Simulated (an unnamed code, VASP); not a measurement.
**Two plane-wave programs on LiH**

File POSCAR:

```
LiH
1.0
   -0.0181271033      2.0029948411      2.0029948411
    2.0029948411     -0.0181271033      2.0029948411
    1.9848677378      1.9848677378      0.0000000000
Li H
1 1
Direct
    0.0000000000      0.0000000000      0.0000000000
    0.5000000000      0.5000000000      0.5000000000
```

File INCAR.step1:

```
SYSTEM = LiH
PREC = Accurate
ENCUT = 520
EDIFF = 1E-5
ISMEAR = 0
SIGMA = 0.01
LREAL = .FALSE.
LASPH = .TRUE.
NELM = 80
ALGO = Normal
ISIF = 2
LWAVE = .TRUE.
LCHARG = .FALSE.
GGA = PE
NBANDS = 9
```

File INCAR.step2:

```
SYSTEM = LiH
PREC = Accurate
ENCUT = 520
EDIFF = 1E-7
ISMEAR = 0
SIGMA = 0.01
LREAL = .FALSE.
LASPH = .TRUE.
NELM = 80
ALGO = Normal
ISIF = 2
LWAVE = .FALSE.
LCHARG = .FALSE.
GGA = PE
LHFCALC = .TRUE.
HFSCREEN = 0.2079
PRECFOCK = Normal
ISTART = 1
NBANDS = 9
```

The input KPOINTS:

```
regular mesh
0
G
  8 8 8
  0 0 0
```

Input for the unnamed code:

```yaml
crystal:
  lattice:
    - [-0.0181271033, 2.0029948411, 2.0029948411]
    - [2.0029948411, -0.0181271033, 2.0029948411]
    - [1.9848677378, 1.9848677378, 0.0]
  atoms:
    - { symbol: Li, position: [0.0, 0.0, 0.0] }
    - { symbol: H, position: [0.5, 0.5, 0.5] }
kpoints:
  mp_grid: { grid: [8, 8, 8] }
  band_path:
    path:
      - [0.0, 0.0, 0.0]
      - [0.5, 0.0, 0.5]
      - [0.625, 0.25, 0.625]
      - [0.375, 0.375, 0.75]
      - [0.5, 0.5, 0.5]
      - [0.5, 0.25, 0.75]
    npoints: 1
hamiltonian:
  xc: hse06
scf:
  occupations: { method: fixed }
  n_extra_bands: 4
output:
  forces: true
  stress: true
  eigenvalues: true
```

Change from the starting cell: shear xy strain -1.8%.

Alike in both runs: task single point; functional HSE06; k mesh 8 × 8 × 8; no spin polarisation.

```csv
,VASP,unnamed code
version,VASP 6.6.1,unnamed code
potentials or method,"VASP PAW PBE potentials, release 64 (Li_sv, H)","plane waves, PAW"
plane-wave cutoff (eV),520,420
occupations,"gaussian, width 0.01 eV",fixed
valence electrons in the cell,4,4
```

```csv
,VASP,unnamed code,unnamed code less VASP
gap on the k mesh at the Fermi level (eV),3.97,3.97,+0.002
```

The unnamed code's warnings: stress exchange threshold loose, stress scf threshold loose.

Noted on VASP's run: the cutoff is under 1.25 times that of the potentials, so the pressure is a little rough.
